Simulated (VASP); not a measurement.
# ZrB (Fm-3m) in VASP: further runs

The runs below take ZrB through single point, with PBEsol.

Program: VASP 6.6.1. These are calculated values, not measurements. Logs are shortened: lines on timing, memory, paths and dates and some standing lists are left out, and cuts for length are marked.

### Step 1. The cell of the first run

The structure is cubic, space group Fm-3m (No. 225). Conventional cell: a = 4.862 Å, b = 4.862 Å, c = 4.862 Å, α = 90.00°, β = 90.00°, γ = 90.00°. Zr (site symmetry m-3m) has 6 B at 2.43 Å within 3.2 Å. Within 3.2 Å of B (site symmetry m-3m) lie 6 Zr at 2.43 Å.

### Step 2. Single point, PBEsol (14.37 Å³/atom)

INCAR

```
SYSTEM = ZrB
  ALGO = Normal
  EDIFF = 1E-6
  ENCUT = 500
  GGA = PS
  GGA_COMPAT = .FALSE.
  ISIF = 2
  ISMEAR = 0
  LASPH = .TRUE.
  LCHARG = .FALSE.
  LREAL = .FALSE.
  LWAVE = .FALSE.
  NBANDS = 14
  NELM = 120
  PREC = Accurate
  SIGMA = 0.05
```

KPOINTS

```
k-points
0
G
  12 12 12
  0 0 0
```

POSCAR

```
ZrB
1.0
    0.0000000000      2.4312188230      2.4312188230
    2.4312188230      0.0000000000      2.4312188230
    2.4312188230      2.4312188230      0.0000000000
Zr B
1 1
Direct
    0.5000000000      0.5000000000      0.5000000000
    0.0000000000      0.0000000000      0.0000000000
```

Potentials or basis: VASP PAW PBE potentials, release 64 (Zr_sv, B).

Started as:

```console
$ cat potpaw_PBE.64/Zr_sv/POTCAR potpaw_PBE.64/B/POTCAR > POTCAR
$ mpirun -np 1 vasp_std > vasp.out
```

OUTCAR:

```text
SYSTEM = ZrB
   EDIFF = 1E-6
   ENCUT = 500
   GGA = PS
   ISIF = 2
   ISMEAR = 0
   LASPH = .TRUE.
   LREAL = .FALSE.
   NELM = 120
   PREC = Accurate

 ion  position               nearest neighbor table
   1  0.500  0.500  0.500-   2 2.43   2 2.43   2 2.43   2 2.43   2 2.43   2 2.43
   2  0.000  0.000  0.000-   1 2.43   1 2.43   1 2.43   1 2.43   1 2.43   1 2.43

  LATTYP: Found a face centered cubic cell.
 ALAT       =     4.8624376460

  Lattice vectors:

 A1 = (   0.0000000000,   2.4312188230,   2.4312188230)
 A2 = (   2.4312188230,   0.0000000000,   2.4312188230)
 A3 = (   2.4312188230,   2.4312188230,   0.0000000000)

Analysis of symmetry for initial positions (statically):
=====================================================================
 Subroutine PRICEL returns:
 Original cell was already a primitive cell.

 Routine SETGRP: Setting up the symmetry group for a
 face centered cubic supercell.

 Subroutine GETGRP returns: Found 48 space group operations
 (whereof 48 operations were pure point group operations)
 out of a pool of 48 trial point group operations.

The static configuration has the point symmetry O_h .

Analysis of symmetry for dynamics (positions and initial velocities):
=====================================================================
 Subroutine PRICEL returns:
 Original cell was already a primitive cell.

 Routine SETGRP: Setting up the symmetry group for a
 face centered cubic supercell.

 Subroutine GETGRP returns: Found 48 space group operations
 (whereof 48 operations were pure point group operations)
 out of a pool of 48 trial point group operations.

The dynamic configuration has the point symmetry O_h .

 Subroutine INISYM returns: Found 48 space group operations
 (whereof 48 operations are pure point group operations),
 and found     1 'primitive' translations

----------------------------------------------------------------------------------------

                                     Primitive cell

  volume of cell :      28.7410

  direct lattice vectors                    reciprocal lattice vectors
     0.000000000  2.431218823  2.431218823    -0.205658164  0.205658164  0.205658164
     2.431218823  0.000000000  2.431218823     0.205658164 -0.205658164  0.205658164
     2.431218823  2.431218823  0.000000000     0.205658164  0.205658164 -0.205658164

  length of vectors
     3.438262633  3.438262633  3.438262633     0.356210389  0.356210389  0.356210389

  position of ions in fractional coordinates (direct lattice)
     0.500000000  0.500000000  0.500000000
     0.000000000  0.000000000  0.000000000

  ion indices of the primitive-cell ions
   primitive index   ion index
                 1           1
                 2           2

----------------------------------------------------------------------------------------

 KPOINTS: k-points

Automatic generation of k-mesh.
 Grid dimensions read from file:
 generate k-points for:   12   12   12

 Generating k-lattice:

  Cartesian coordinates                     Fractional coordinates (reciprocal lattice)
    -0.017138180  0.017138180  0.017138180     0.083333333  0.000000000  0.000000000
     0.017138180 -0.017138180  0.017138180     0.000000000  0.083333333  0.000000000
     0.017138180  0.017138180 -0.017138180     0.000000000  0.000000000  0.083333333

  Length of vectors
     0.029684199  0.029684199  0.029684199

  Shift w.r.t. Gamma in fractional coordinates (k-lattice)
     0.000000000  0.000000000  0.000000000

 Subroutine IBZKPT returns following result:
 ===========================================

 Found     72 irreducible k-points:

 Following reciprocal coordinates:
            Coordinates               Weight
  0.000000  0.000000  0.000000      1.000000
  0.083333  0.000000  0.000000      8.000000
  0.166667  0.000000  0.000000      8.000000
  0.250000  0.000000  0.000000      8.000000
  0.333333  0.000000  0.000000      8.000000
  0.416667  0.000000  0.000000      8.000000
[... 16 lines left out ...]
  0.500000  0.166667  0.000000     24.000000
 -0.416667  0.166667  0.000000     24.000000
 [... further k-points ...]
   k-points           NKPTS =     72   k-points in BZ     NKDIM =     72   number of bands    NBANDS=     14
   number of dos      NEDOS =    301   number of ions     NIONS =      2
   total plane-waves  NPLWV =  21952
   dimension x,y,z NGX =    28 NGY =   28 NGZ =   28
   dimension x,y,z NGXF=    56 NGYF=   56 NGZF=   56
   ions per type =               1   1
   NGX,Y,Z   is equivalent  to a cutoff of  13.54, 13.54, 13.54 a.u.
   NGXF,Y,Z  is equivalent  to a cutoff of  27.08, 27.08, 27.08 a.u.
 SYSTEM =  ZrB
   PREC   = accura    normal or accurate (medium, high low for compatibility)
   ISTART =      0    job   : 0-new  1-cont  2-samecut
   ICHARG =      2    charge: 1-file 2-atom 10-const
   ISPIN  =      1    spin polarized calculation?
   LNONCOLLINEAR =      F non collinear calculations
   LSORBIT =      F    spin-orbit coupling
   LASPH  =      T    aspherical Exc in radial PAW
   ENCUT  =  500.0 eV  36.75 Ry    6.06 a.u.   6.27  6.27  6.27*2*pi/ulx,y,z
   NELM   =    120;   NELMIN=  2; NELMDL= -5     # of ELM steps
   EDIFF  = 0.1E-05   stopping-criterion for ELM
   LREAL  =      F    real-space projection
   EDIFFG = 0.1E-04   stopping-criterion for IOM
   NSW    =      0    number of steps for IOM
   IBRION =     -1    ionic relax: 0-MD 1-quasi-New 2-CG
   NFREE  =      0    steps in history (QN), initial steepest desc. (CG)
   ISIF   =      2    stress and relaxation
   ISYM   =      2    0-nonsym 1-usesym 2-fastsym
   POTIM  = 0.5000    time-step for ionic-motion
   TEBEG  =    0.0;   TEEND  =   0.0 temperature during run
   PSTRESS=    0.0 pullay stress
   NELECT =      15.0000    total number of electrons
   NUPDOWN=      -1.0000    fix difference up-down
   EMIN   =  10.00;   EMAX   =-10.00  energy-range for DOS
   EFERMI =   0.00;   METHOD = LEGACY
   ISMEAR =     0;   SIGMA  =   0.05  broadening in eV -4-tet -1-fermi 0-gaus
   EFERMI_NEDOS =   21; number of points for ismear=-14 and -15
   IALGO  =     38    algorithm
   IMIX   =      4    mixing-type and parameters
     AMIX     =   0.40;   BMIX     =  1.00
     AMIX_MAG =   1.60;   BMIX_MAG =  1.00
  volume/ion in A,a.u.               =      14.37        96.98
  Fermi-wavevector in a.u.,A,eV,Ry     =   1.318068  2.490788 23.637452  1.737304
  Thomas-Fermi vector in A             =   2.448064
   LORBIT       =      0    0 simple, 1 ext, 2 COOP (PROOUT), +10 PAW based schemes
   GGA     = PS    functional components
   LHFCALC =     F    Hartree Fock is set to
   AEXX    =    0.0000 exact exchange contribution
   IVDW    =     0    specifies the selected vdW correction
   LEPSILON=     F    determine dielectric tensor
   LRPA    =     F    only Hartree local field effects (RPA)
 non-spin polarized calculation
 Gauss-broadening in eV      SIGMA  =   0.05
  energy-cutoff  :      500.00
  volume of cell :       28.74
 maximum number of plane-waves:       745
 NGX is ok and might be reduce to    28

 number of electron      15.0000000 magnetization

 Free energy of the ion-electron system (eV)
  ---------------------------------------------------
  ext. energy  EPLUGINS =         0.00000000
  ---------------------------------------------------
  free energy    TOTEN  =       -16.92446877 eV

  energy without entropy =      -16.92328287  energy(sigma->0) =      -16.92387582

 E-fermi :   7.5708     XC(G=0): -11.7042

 val. band max:        7.5639694534   @ k =   0.5000   0.2500   0.0000
 cond. band min:       7.6538074649   @ k =   0.3333   0.1667   0.0833
 fundamental gap:      0.0898380114
 Fermi energy:         7.5707523490

 k-point     1 :       0.0000    0.0000    0.0000
  band No.  band energies     occupation
      1     -39.6675      2.00000
      2     -17.5141      2.00000
      3     -17.5141      2.00000
      4     -17.5141      2.00000
      5      -0.4925      2.00000
      6       9.3276      0.00000
      7       9.3276      0.00000
      8       9.3276      0.00000
      9      10.8081      0.00000
     10      10.8081      0.00000
     11      11.1067      0.00000
     12      11.1067      0.00000
     13      11.1067      0.00000
     14      18.2944      0.00000

 k-point     2 :       0.0833    0.0000    0.0000
  band No.  band energies     occupation
      1     -39.6631      2.00000
      2     -17.5566      2.00000
      3     -17.5183      2.00000
      4     -17.5183      2.00000
      5      -0.3320      2.00000
      6       8.8270      0.00000
      7       9.1940      0.00000
      8       9.1940      0.00000
      9       9.9597      0.00000
     10       9.9597      0.00000
     11      11.3255      0.00000
     12      12.4082      0.00000
     13      12.4082      0.00000
     14      18.6811      0.00000

 k-point     3 :       0.1667    0.0000    0.0000
  band No.  band energies     occupation
      1     -39.6511      2.00000
      2     -17.6709      2.00000
      3     -17.5299      2.00000
      4     -17.5299      2.00000
      5       0.1282      2.00000
      6       7.8207      0.00000
      7       8.3554      0.00000
      8       8.3554      0.00000
      9      10.1289      0.00000
     10      10.1289      0.00000
     11      11.6406      0.00000
     12      14.0084      0.00000
     13      14.0084      0.00000
     14      19.4516      0.00000

 k-point     4 :       0.2500    0.0000    0.0000
  band No.  band energies     occupation
      1     -39.6346      2.00000
      2     -17.8231      2.00000
      3     -17.5457      2.00000
      4     -17.5457      2.00000
      5       0.8295      2.00000
      6       6.7179      2.00000
      7       7.5203      1.84605
      8       7.5203      1.84605
      9      10.7411      0.00000
     10      10.7411      0.00000
     11      11.9666      0.00000
     12      15.6779      0.00000
     13      15.6779      0.00000
     14      19.1548      0.00000

 k-point     5 :       0.3333    0.0000    0.0000
  band No.  band energies     occupation
      1     -39.6180      2.00000
      2     -17.9712      2.00000
      3     -17.5613      2.00000
      4     -17.5613      2.00000
      5       1.6923      2.00000
      6       5.6419      2.00000
      7       6.8993      2.00000
      8       6.8993      2.00000
      9      11.5119      0.00000
     10      11.5119      0.00000
     11      12.4510      0.00000
[... 276 lines left out ...]
 k-point    22 :       0.4167    0.1667    0.0000
  band No.  band energies     occupation
      1     -39.6044      2.00000
      2     -17.9876      2.00000
      3     -17.6378      2.00000
      4     -17.6180      2.00000
      5       2.0916      2.00000
      6       5.2086      2.00000
      7       6.7121      2.00000
      8       7.3631      2.00000
      9      10.5041      0.00000
     10      12.5624      0.00000
     11      13.4945      0.00000
     12      15.8358      0.00000
     13      17.2845      0.00000
     14      19.3542      0.00000

 k-point    23 :       0.5000    0.1667    0.0000
  band No.  band energies     occupation
      1     -39.5958      2.00000
      2     -18.0513      2.00000
      3     -17.6681      2.00000
      4     -17.6144      2.00000
      5       2.7594      2.00000
      6       4.5918      2.00000
      7       6.5490      2.00000
      8       6.9296      2.00000
      9      11.3220      0.00000
     10      12.7122      0.00000
     11      13.6217      0.00000
     12      16.7246      0.00000
     13      17.0342      0.00000
     14      18.8529      0.00000

 k-point    24 :      -0.4167    0.1667    0.0000
  band No.  band energies     occupation
      1     -39.5947      2.00000
      2     -18.0570      2.00000
      3     -17.6890      2.00000
      4     -17.5997      2.00000
      5       3.0343      2.00000
      6       4.3287      2.00000
      7       6.5643      2.00000
      8       6.7007      2.00000
      9      12.1582      0.00000
     10      12.2720      0.00000
     11      13.4079      0.00000
     12      16.7495      0.00000
     13      17.5410      0.00000
     14      18.2959      0.00000

 [... further k-points ...]
[... 5 lines left out ...]
  --------------------------------------------------------------------------------------
  -------------------------------------------------------------------------------------
  Total        0.0503508      0.0503508      0.0503508      0.0000000      0.0000000     -0.0000000
  in kB        2.8068204      2.8068204      2.8068204      0.0000000      0.0000000     -0.0000000
  external PRESSURE =       2.8068204 kB  Pullay stress =       0.0000000 kB

 VOLUME and BASIS-vectors are now :
 -----------------------------------------------------------------------------
  energy-cutoff  :      500.00
  volume of cell :       28.74
      direct lattice vectors                 reciprocal lattice vectors
     0.000000000  2.431218823  2.431218823    -0.205658164  0.205658164  0.205658164
     2.431218823  0.000000000  2.431218823     0.205658164 -0.205658164  0.205658164
     2.431218823  2.431218823  0.000000000     0.205658164  0.205658164 -0.205658164

 POSITION                                       TOTAL-FORCE (eV/Angst)
 -----------------------------------------------------------------------------------
      2.43122      2.43122      2.43122         0.000000      0.000000      0.000000
      0.00000      0.00000      0.00000        -0.000000     -0.000000     -0.000000
 -----------------------------------------------------------------------------------
    total drift:                                0.000000      0.000000      0.000000

  FREE ENERGIE OF THE ION-ELECTRON SYSTEM (eV)
  ---------------------------------------------------
  free  energy   TOTEN  =       -16.9244687684 eV

  energy  without entropy=      -16.9232828686  energy(sigma->0) =      -16.92387582
```

It took 43 s on 1 thread of Intel Xeon 8481C, shared host; peak memory 0.17 GiB.

Results:

```
Free energy            : -16.9245 eV
Pressure               : 0.3 GPa
Band gap on the k mesh : zero (an odd number of electrons rules out a gap without spin polarisation)
```

Caveat: the PAW data sets were made with another functional, which shifts forces and pressure a little; an odd number of electrons without spin polarisation forces a metal; a magnetic or distorted state may lie lower.

### Step 3. Single point, PBEsol

This run uses another cell than the first one, of 12.90 Å³/atom.

INCAR

```
PREC = Accurate ; ENCUT = 500
EDIFF = 1E-6 ; ISMEAR = 0
SIGMA = 0.05 ; LREAL = False
LASPH = True ; NELM = 120
ALGO = Normal ; ISIF = 2
LWAVE = False ; LCHARG = False
GGA = PS ; NBANDS = 14
GGA_COMPAT = False
```

KPOINTS

```
Automatic mesh
0
Gamma
  12 12 12
```

POSCAR

```
ZrB
1.0
    0.0000000000      2.3452133332      2.3452133332
    2.3452133332      0.0000000000      2.3452133332
    2.3452133332      2.3452133332      0.0000000000
Zr B
1 1
Direct
    0.5000000000      0.5000000000      0.5000000000
    0.0000000000      0.0000000000      0.0000000000
```

Potentials or basis: VASP PAW PBE potentials, release 64 (Zr_sv, B).

Started as:

```console
$ cat potpaw_PBE.64/Zr_sv/POTCAR potpaw_PBE.64/B/POTCAR > POTCAR
$ mpirun -np 1 vasp_std > vasp.out
```

Wall time 15 s (1 thread of Intel Xeon 8481C, shared host); peak memory 0.15 GiB.

It converged, with:

```yaml
Free_energy: -16.7267 eV
Pressure: 23.0 GPa
Band_gap_on_the_k_mesh: zero (an odd number of electrons rules out a gap without spin polarisation)
```

Levels at points of the mesh, in eV from the Fermi level:
| k point | band 6 | band 7 | band 8 | band 9 | band 10 | band 11 |
| --- | --- | --- | --- | --- | --- | --- |
| (0.00, 0.00, 0.00) | 1.86 | 1.86 | 1.86 | 3.60 | 3.60 | 3.79 |
| (0.50, 0.00, 0.00) | -3.65 | -1.36 | -1.36 | 5.60 | 5.60 | 7.15 |
| (0.50, 0.50, 0.00) | -1.10 | -0.38 | 2.48 | 2.48 | 5.33 | 6.72 |

Caveat: the cell stands under pressure; the PAW data sets were made with another functional, which shifts forces and pressure a little; an odd number of electrons without spin polarisation forces a metal; a magnetic or distorted state may lie lower.

The gap in the log of VASP goes by the Fermi energy; the results here count the filled bands.